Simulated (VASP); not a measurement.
# TiC53 (a cell with a defect) in VASP: notebook

Runs on TiC53 (a cell with a defect). Level: PBE. Tasks: single point.

All numbers are computed with VASP 6.6.1; they aren't measurements. Logs are shortened: lines on timing, memory, paths and dates and some standing lists are left out, and cuts for length are marked.

### Step 1. The cell of the first run

The cell holds a defect, 54 atoms: a = 7.566 Å, b = 7.566 Å, c = 7.566 Å, α = 60.00°, β = 60.00°, γ = 60.00°.

### Step 2. Single point, PBE, collinear spin

Contents of INCAR:

```
SYSTEM = TiC53
  ALGO = Normal
  EDIFF = 1E-7
  ENCUT = 520
  GGA = PE
  ISIF = 2
  ISMEAR = 0
  ISPIN = 2
  LASPH = .True.
  LCHARG = .True.
  LELF = .True.
  LMAXMIX = 4
  LORBIT = 11
  LREAL = Auto
  LUSENCCL = .False.
  LVHAR = .True.
  LWAVE = .False.
  MAGMOM = 0.5 0 0 0 0 0 0 0 0 0 0 0 0 0 0 0 0 0 0 0 0 0 0 0 0 0 0 0.5 0 0.5 0 0 0 0.5 0 0 0 0 0 0 0 0 0 0 0 0.5 0 0 0 0 0 0 0 0
  NBANDS = 149
  NELM = 150
  PREC = Accurate
  SIGMA = 0.05
```

Contents of KPOINTS:

```
k-points
0
Gamma
  2 2 2
  0 0 0
```

Contents of POSCAR:

```
TiC53
1.0
    0.0000000000      5.3501100000      5.3501100000
    5.3501100000      0.0000000000      5.3501100000
    5.3501100000      5.3501100000      0.0000000000
Ti C
1 53
Direct
   -0.0003681407      0.0001475302     -0.0000659146
    0.0008000382      0.0013220289      0.3360885896
    0.0007950146      0.0013234520      0.6614412236
    0.0007973224      0.3362822802      0.0011322652
   -0.0012183292      0.3337514312      0.3335585566
    0.0007992010      0.3362857965      0.6614340899
    0.0008033039      0.6616328401      0.0011300519
    0.0007963934      0.6616345531      0.3360935196
   -0.0000097118      0.6666818038      0.6664903086
    0.3357550646      0.0013234615      0.0011313572
    0.3332215792     -0.0006903647      0.3335626969
    0.3357561609      0.0013268184      0.6614400768
    0.3332199090      0.3337456624     -0.0008819335
    0.3332220332      0.3337531740      0.3335561193
    0.3331820342      0.3337083558      0.6663793245
    0.3357588786      0.6616321456      0.0011320026
    0.3331835041      0.6665744708      0.3335172863
    0.3331828566      0.6665726296      0.6663829194
    0.6611076686      0.0013266805      0.0011289931
    0.6611072427      0.0013210702      0.3360894698
    0.6661572162      0.0005168484      0.6664882067
    0.6610997285      0.3362831153      0.0011349383
    0.6660512406      0.3337040493      0.3335136063
    0.6660478401      0.3337073200      0.6663821341
    0.6661574316      0.6666835315      0.0003255040
    0.6660487016      0.6665766120      0.3335138681
    0.6661550042      0.6666822067      0.6664904537
    0.0979696178      0.0984954431      0.0983036402
    0.0817951420      0.0823221783      0.4177643258
    0.0979673092      0.0984998402      0.7048808870
    0.0817971727      0.4179580097      0.0821315589
    0.0817959176      0.4179574850      0.4177645667
    0.0838469025      0.4166229372      0.7495902839
    0.0979698031      0.7050881068      0.0983015038
    0.0838485840      0.7497811907      0.4164328581
    0.0838486038      0.7497806976      0.7495916036
    0.4174301566      0.0823241790      0.0821331133
    0.4174311850      0.0823254253      0.4177621150
    0.4161010047      0.0843742676      0.7495872021
    0.4174245006      0.4179537318      0.0821332508
    0.4163584747      0.4168834015      0.4166891729
    0.4163564404      0.4168816809      0.7497222507
    0.4161023013      0.7497801132      0.0841838011
    0.4163570076      0.7499143815      0.4166912833
    0.4160989699      0.7497827818      0.7495889143
    0.7045750303      0.0984893334      0.0982935573
    0.7492601371      0.0843701720      0.4164263919
    0.7492549183      0.0843739486      0.7495897844
    0.7492556495      0.4166252973      0.0841798611
    0.7493883570      0.4168824232      0.4166900229
    0.7492543337      0.4166230027      0.7495923769
    0.7492622471      0.7497858303      0.0841790693
    0.7492559400      0.7497832687      0.4164341960
    0.7496128155      0.7501406098      0.7499498712
```

Potentials or basis: VASP PAW PBE potentials, release 64 (Ti_sv, C).

Launch:

```bash
cat potpaw_PBE.64/Ti_sv/POTCAR potpaw_PBE.64/C/POTCAR > POTCAR
mpirun -np 1 vasp_std > vasp.out
```

OUTCAR:

```text
SYSTEM = TiC53
   EDIFF = 1E-7
   ENCUT = 520
   GGA = PE
   ISIF = 2
   ISMEAR = 0
   ISPIN = 2
   LASPH = .True.
   LORBIT = 11
   LREAL = Auto
   NELM = 150
   PREC = Accurate

 ion  position               nearest neighbor table
   1  1.000  0.000  1.000-  30 1.82  28 1.82  46 1.82  34 1.82
   2  0.001  0.001  0.336-  28 1.49  29 1.51  47 1.55  35 1.55
   3  0.001  0.001  0.661-  30 1.49  29 1.51  48 1.55  36 1.55
   4  0.001  0.336  0.001-  28 1.49  31 1.51  49 1.55  33 1.55
   5  0.999  0.334  0.334-  50 1.54  32 1.55  31 1.55  29 1.55
   6  0.001  0.336  0.661-  30 1.49  32 1.51  33 1.55  51 1.55
[... 46 lines left out ...]
  53  0.749  0.750  0.416-  26 1.54  27 1.54  20 1.55   8 1.55
  54  0.750  0.750  0.750-  27 1.55  25 1.55  21 1.55   9 1.55

  LATTYP: Found a face centered cubic cell.
 ALAT       =    10.7002200000

  Lattice vectors:

 A1 = (   0.0000000000,   5.3501100000,   5.3501100000)
 A2 = (   5.3501100000,   0.0000000000,   5.3501100000)
 A3 = (   5.3501100000,   5.3501100000,   0.0000000000)

Analysis of symmetry for initial positions (statically):
=====================================================================
 Subroutine PRICEL returns:
 Original cell was already a primitive cell.

 Routine SETGRP: Setting up the symmetry group for a
 face centered cubic supercell.

 Subroutine GETGRP returns: Found  1 space group operations
 (whereof  1 operations were pure point group operations)
 out of a pool of 48 trial point group operations.

The static configuration has the point symmetry C_1 .

Analysis of symmetry for dynamics (positions and initial velocities):
=====================================================================
 Subroutine PRICEL returns:
 Original cell was already a primitive cell.

 Routine SETGRP: Setting up the symmetry group for a
 face centered cubic supercell.

 Subroutine GETGRP returns: Found  1 space group operations
 (whereof  1 operations were pure point group operations)
 out of a pool of 48 trial point group operations.

The dynamic configuration has the point symmetry C_1 .

Analysis of structural, dynamic, and magnetic symmetry:
=====================================================================
 Subroutine PRICEL returns:
 Original cell was already a primitive cell.

 Routine SETGRP: Setting up the symmetry group for a
 face centered cubic supercell.

 Subroutine GETGRP returns: Found  1 space group operations
 (whereof  1 operations were pure point group operations)
 out of a pool of 48 trial point group operations.

The overall configuration has the point symmetry C_1 .

 Subroutine INISYM returns: Found  1 space group operations
 (whereof  1 operations are pure point group operations),
 and found     1 'primitive' translations

----------------------------------------------------------------------------------------

                                     Primitive cell

  volume of cell :     306.2796

  direct lattice vectors                    reciprocal lattice vectors
     0.000000000  5.350110000  5.350110000    -0.093456022  0.093456022  0.093456022
     5.350110000  0.000000000  5.350110000     0.093456022 -0.093456022  0.093456022
     5.350110000  5.350110000  0.000000000     0.093456022  0.093456022 -0.093456022

  length of vectors
     7.566198122  7.566198122  7.566198122     0.161870579  0.161870579  0.161870579

  position of ions in fractional coordinates (direct lattice)
     0.999631859  0.000147530  0.999934085
     0.000800038  0.001322029  0.336088590
     0.000795015  0.001323452  0.661441224
     0.000797322  0.336282280  0.001132265
     0.998781671  0.333751431  0.333558557
     0.000799201  0.336285797  0.661434090
[... 46 lines left out ...]
     0.749255940  0.749783269  0.416434196
[... 99 lines left out ...]
   dimension x,y,z NGXF=   112 NGYF=  112 NGZF=  112
   ions per type =               1  53
   NGX,Y,Z   is equivalent  to a cutoff of  12.30, 12.30, 12.30 a.u.
   NGXF,Y,Z  is equivalent  to a cutoff of  24.61, 24.61, 24.61 a.u.
 SYSTEM =  TiC53
   PREC   = accura    normal or accurate (medium, high low for compatibility)
   ISTART =      0    job   : 0-new  1-cont  2-samecut
   ICHARG =      2    charge: 1-file 2-atom 10-const
   ISPIN  =      2    spin polarized calculation?
   LNONCOLLINEAR =      F non collinear calculations
   LSORBIT =      F    spin-orbit coupling
   LASPH  =      T    aspherical Exc in radial PAW
   ENCUT  =  520.0 eV  38.22 Ry    6.18 a.u.  14.07 14.07 14.07*2*pi/ulx,y,z
   NELM   =    150;   NELMIN=  2; NELMDL= -5     # of ELM steps
   EDIFF  = 0.1E-06   stopping-criterion for ELM
   LREAL  =      T    real-space projection
   EDIFFG = 0.1E-05   stopping-criterion for IOM
   NSW    =      0    number of steps for IOM
   IBRION =     -1    ionic relax: 0-MD 1-quasi-New 2-CG
   NFREE  =      0    steps in history (QN), initial steepest desc. (CG)
   ISIF   =      2    stress and relaxation
   ISYM   =      2    0-nonsym 1-usesym 2-fastsym
   POTIM  = 0.5000    time-step for ionic-motion
   TEBEG  =    0.0;   TEEND  =   0.0 temperature during run
   PSTRESS=    0.0 pullay stress
   NELECT =     224.0000    total number of electrons
   NUPDOWN=      -1.0000    fix difference up-down
   EMIN   =  10.00;   EMAX   =-10.00  energy-range for DOS
   EFERMI =   0.00;   METHOD = LEGACY
   ISMEAR =     0;   SIGMA  =   0.05  broadening in eV -4-tet -1-fermi 0-gaus
   EFERMI_NEDOS =   21; number of points for ismear=-14 and -15
   IALGO  =     38    algorithm
   IMIX   =      4    mixing-type and parameters
     AMIX     =   0.40;   BMIX     =  1.00
     AMIX_MAG =   1.60;   BMIX_MAG =  1.00
  volume/ion in A,a.u.               =       5.67        38.28
  Fermi-wavevector in a.u.,A,eV,Ry     =   1.474975  2.787299 29.600190  2.175553
  Thomas-Fermi vector in A             =   2.589681
   LORBIT       =     11    0 simple, 1 ext, 2 COOP (PROOUT), +10 PAW based schemes
   GGA     = PE    functional components
   LHFCALC =     F    Hartree Fock is set to
   AEXX    =    0.0000 exact exchange contribution
   IVDW    =     0    specifies the selected vdW correction
   LEPSILON=     F    determine dielectric tensor
   LRPA    =     F    only Hartree local field effects (RPA)
 spin polarized calculation
 Gauss-broadening in eV      SIGMA  =   0.05
  energy-cutoff  :      520.00
  volume of cell :      306.28
 maximum number of plane-waves:      8291
   NGX = 29   NGY = 29   NGZ = 29

 number of electron     223.9999987 magnetization       0.0001229

 number of electron     223.9999987 magnetization      -0.0000037

 Free energy of the ion-electron system (eV)
  ---------------------------------------------------
  ext. energy  EPLUGINS =         0.00000000
  ---------------------------------------------------
  free energy    TOTEN  =      -479.65491725 eV

  energy without entropy =     -479.65491725  energy(sigma->0) =     -479.65491725

 E-fermi :  10.8077     XC(G=0): -13.3442

 val. band max:       10.4322719868   @ k =   0.5000   0.5000   0.0000
 cond. band min:      12.7365780167   @ k =   0.0000   0.0000   0.0000
 fundamental gap:      2.3043060299
 Fermi energy:        10.8077467617

 spin component 1

 k-point     1 :       0.0000    0.0000    0.0000
  band No.  band energies     occupation
      1     -44.6051      1.00000
      2     -21.2310      1.00000
      3     -21.2310      1.00000
      4     -21.2309      1.00000
      5     -11.4706      1.00000
      6      -8.6936      1.00000
[... 1005 lines left out ...]
    123      16.9803      0.00000
    124      17.0253      0.00000
 Fermi energy:        10.8077467617

 spin component 2

 k-point     1 :       0.0000    0.0000    0.0000
  band No.  band energies     occupation
      1     -44.6051      1.00000
      2     -21.2310      1.00000
      3     -21.2310      1.00000
      4     -21.2309      1.00000
      5     -11.4706      1.00000
      6      -8.6936      1.00000
[... 1005 lines left out ...]
    123      16.9803      0.00000
    124      17.0253      0.00000
 [bands above 124 left out]

------------------------ aborting loop because EDIFF is reached ----------------------------------------

  FORCE on cell =-STRESS in cart. coord.  units (eV):
  Direction    XX          YY          ZZ          XY          YZ          ZX
  --------------------------------------------------------------------------------------
  -------------------------------------------------------------------------------------
  Total       38.5960218     38.5977890     38.5915540     -0.0108960     -0.0072403     -0.0178805
  in kB      201.8993851    201.9086293    201.8760133     -0.0569982     -0.0378746     -0.0935345
  external PRESSURE =     201.8946759 kB  Pullay stress =       0.0000000 kB

 VOLUME and BASIS-vectors are now :
 -----------------------------------------------------------------------------
  energy-cutoff  :      520.00
  volume of cell :      306.28
      direct lattice vectors                 reciprocal lattice vectors
     0.000000000  5.350110000  5.350110000    -0.093456022  0.093456022  0.093456022
     5.350110000  0.000000000  5.350110000     0.093456022 -0.093456022  0.093456022
     5.350110000  5.350110000  0.000000000     0.093456022  0.093456022 -0.093456022

 POSITION                                       TOTAL-FORCE (eV/Angst)
 -----------------------------------------------------------------------------------
      5.35055     10.69790      5.34893        -0.003014      0.015836      0.007212
      1.80518      1.80239      0.01135         0.004219      0.005186     -0.024437
      3.54586      3.54304      0.01133        -0.005495     -0.005278     -0.025803
      1.80520      0.01032      1.80341         0.004474     -0.024377      0.007132
      3.57018      7.12817      7.12920        -0.002736      0.001921      0.003114
      5.33791      3.54302      1.80344         0.026054     -0.002669      0.004524
[... 46 lines left out ...]
      6.23939      6.23657      8.02002        -0.003504     -0.006836      0.003308
      8.02565      8.02283      8.02385         0.001470     -0.006274     -0.003395
 -----------------------------------------------------------------------------------
    total drift:                               -0.027047      0.075118      0.051613

  FREE ENERGIE OF THE ION-ELECTRON SYSTEM (eV)
  ---------------------------------------------------
  free  energy   TOTEN  =      -479.6549172485 eV

  energy  without entropy=     -479.6549172485  energy(sigma->0) =     -479.65491725

 total charge

# of ion       s       p       d       tot
------------------------------------------
    1        2.417   6.304   2.656  11.378
    2        0.832   1.777   0.000   2.608
    3        0.832   1.777   0.000   2.608
    4        0.832   1.777   0.000   2.608
    5        0.830   1.742   0.000   2.572
    6        0.832   1.777   0.000   2.608
[... 46 lines left out ...]
   53        0.829   1.741   0.000   2.570
   54        0.829   1.744   0.000   2.572
--------------------------------------------------
tot         46.544 100.009   2.656 149.210

 magnetization (x)

# of ion       s       p       d       tot
------------------------------------------
    1       -0.000  -0.000   0.000  -0.000
    2        0.000   0.000   0.000   0.000
    3        0.000   0.000   0.000   0.000
    4        0.000   0.000   0.000   0.000
    5        0.000   0.000   0.000   0.000
    6        0.000   0.000   0.000   0.000
[... 46 lines left out ...]
   53        0.000   0.000   0.000   0.000
   54       -0.000  -0.000   0.000  -0.000
--------------------------------------------------
tot         -0.000   0.000   0.000   0.000
```

Run time: 10 min. Hardware: 1 × NVIDIA H100 80GB with 1 thread of Intel Xeon Platinum 8481C at 2.70GHz (Sapphire Rapids), shared host; peak memory 1.7 GiB.

What came out:

```yaml
Free_energy: -479.6549 eV
Pressure: 20.2 GPa
Largest_force: 0.108 eV/Å
Band_gap_on_the_k_mesh: 2.30 eV
Net_moment: 0.00 μB per cell
Valence_electrons_inside_the_program's_atomic_spheres: Ti 11.38; C 2.61, 2.57, 2.58, 2.77 (each value once)
```

Forces in eV/Å, atoms in the order of the input:
```
Ti  -0.003  0.016  0.007
C    0.004  0.005 -0.024
C   -0.005 -0.005 -0.026
C    0.004 -0.024  0.007
C   -0.003  0.002  0.003
C    0.026 -0.003  0.005
C   -0.006 -0.026 -0.004
C    0.022  0.004 -0.005
C   -0.005  0.003  0.004
C   -0.021  0.004  0.004
C   -0.001 -0.002  0.001
C   -0.004  0.023  0.003
C    0.000  0.002  0.001
C    0.001  0.000  0.000
C    0.001  0.002  0.007
C   -0.004  0.002  0.020
C    0.001  0.004  0.004
C   -0.008  0.000 -0.001
C   -0.024 -0.005 -0.006
C    0.005  0.021 -0.003
C    0.003 -0.003  0.002
C    0.005 -0.006  0.025
C    0.010  0.000 -0.002
C    0.001 -0.010 -0.002
C    0.006  0.003 -0.005
C    0.001 -0.002 -0.009
C   -0.002 -0.002 -0.005
C   -0.073 -0.050 -0.058
C    0.001  0.001  0.016
C    0.060  0.069 -0.057
C    0.001  0.014 -0.002
C   -0.015  0.000  0.000
C   -0.008  0.005 -0.004
C    0.061 -0.051  0.069
C   -0.007 -0.007  0.006
C    0.003  0.004  0.006
C    0.013  0.001  0.000
C    0.001 -0.011  0.000
C    0.003 -0.006 -0.008
C    0.000  0.002 -0.011
C    0.000 -0.006 -0.005
C    0.005  0.000 -0.004
C    0.003 -0.008 -0.004
C    0.004 -0.005  0.001
C    0.006 -0.006 -0.005
C   -0.057  0.064  0.059
C   -0.004 -0.007  0.002
C    0.005  0.003  0.003
C   -0.005  0.001 -0.007
C   -0.005  0.003  0.006
C   -0.002  0.002 -0.006
C    0.006  0.001  0.002
C   -0.004 -0.007  0.003
C    0.001 -0.006 -0.003
```

Caveat: the k points lie up to 0.51 Å⁻¹ apart.

(Part 1 of 2 ends here.)
